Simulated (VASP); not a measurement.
TiTeS4, 6 atoms in the cell. It takes space group F-43m (No. 216, cubic). The conventional cell has a = 7.922 Å, b = 7.922 Å, c = 7.922 Å, α = 90.00°, β = 90.00°, γ = 90.00°. Ti (site symmetry -43m) has 12 S at 3.28 Å and 4 Te at 3.43 Å within 4.3 Å. Te (site symmetry -43m) has 12 S at 3.28 Å and 4 Ti at 3.43 Å within 4.3 Å. S (site symmetry 3m) has 6 S at 2.80 Å and 3 Ti at 3.28 Å and 3 Te at 3.28 Å within 3.7 Å. 

- Program: VASP 6.6.1
- Task: relaxation of cell and atoms
- Functional: PBE
- Potentials or basis: VASP PAW PBE potentials, release 64 (Ti_sv, Te, S)
- Cutoff: 600 eV
- k mesh: 4 × 4 × 4
- Occupations: gaussian, width 0.1 eV
- Spin: collinear spin
- Starting moments: [0.89, -0.17, 0.0, 0.0, 0.0, 0.0] μB
- Dipole correction: no
- Further INCAR settings: ALGO = Normal; EDIFF = 1e-06; IBRION = 2; EDIFFG = -0.04; NSW = 90; ISIF = 3

Potentials or basis: VASP PAW PBE potentials, release 64 (Ti_sv, Te, S).

Command:

```bash
$ cat potpaw_PBE.64/Ti_sv/POTCAR potpaw_PBE.64/Te/POTCAR potpaw_PBE.64/S/POTCAR > POTCAR
$ mpirun -np 1 vasp_std > vasp.out
```

Hardware: 1 thread of AMD EPYC 9R45 96-Core Processor (Zen 5), on a shared host.

Q: Estimate the wall time of this run.

A: It took 3.6 min on 1 thread of AMD EPYC 9R45 96-Core Processor (Zen 5) (shared host), peak memory 0.41 GiB. Counts: scf iterations 68, k points 8, ion steps 6.
